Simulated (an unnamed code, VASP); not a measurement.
One calculation of PbS, two programs

```
Pb S
1.0
     0.00000   -3.00438   -3.00618
     0.00000    3.00438   -3.00618
    11.29828    0.00000    0.00000
Pb S
2 2
Direct
  0.74336 0.24336 0.62458
  0.24336 0.74336 0.37542
  0.23564 0.73564 0.61368
  0.73564 0.23564 0.38632
```

Alike in both runs: task single point; functional PBE; dispersion D3(BJ); k mesh 6 × 6 × 3; occupations gaussian, width 0.05 eV; no spin polarisation.

|  | VASP | unnamed code |
| --- | --- | --- |
| version | VASP 6.6.1 | unnamed code |
| potentials or method | VASP PAW PBE potentials, release 64 (Pb_d, S) | scalar-relativistic, plane waves, PAW |
| plane-wave cutoff (eV) | 500 | 420 |
| valence electrons in the cell | 40 | 40 |

The unnamed code gave:

| Item | Value |
| --- | --- |
| gap on the k mesh at the Fermi level (eV) | 2.07 |
| rms of the force components (eV/Å) | 0.032 |

Q: What did VASP give for the same quantities?

A: gap on the k mesh at the Fermi level (eV): 2.07; rms of the force components (eV/Å): 0.033.

Atom by atom the forces differ by 0.003 eV/Å (rms over components).

Spin-orbit coupling is off throughout.

Time and hardware:

- unnamed code: 8.6 s of wall time on 2 threads of an Arm Neoverse N1, started by `dft run input.yaml --threads 2 --pin off --max-ram 2560MiB --backend cpu --events-out ev --progress --plain --runs-dir out`.

Each time is that of a single run on a host shared with other jobs, which can slow it. A run may also have computed things that aren't shown. The unnamed code was a development build. These times show the scale of the cost.
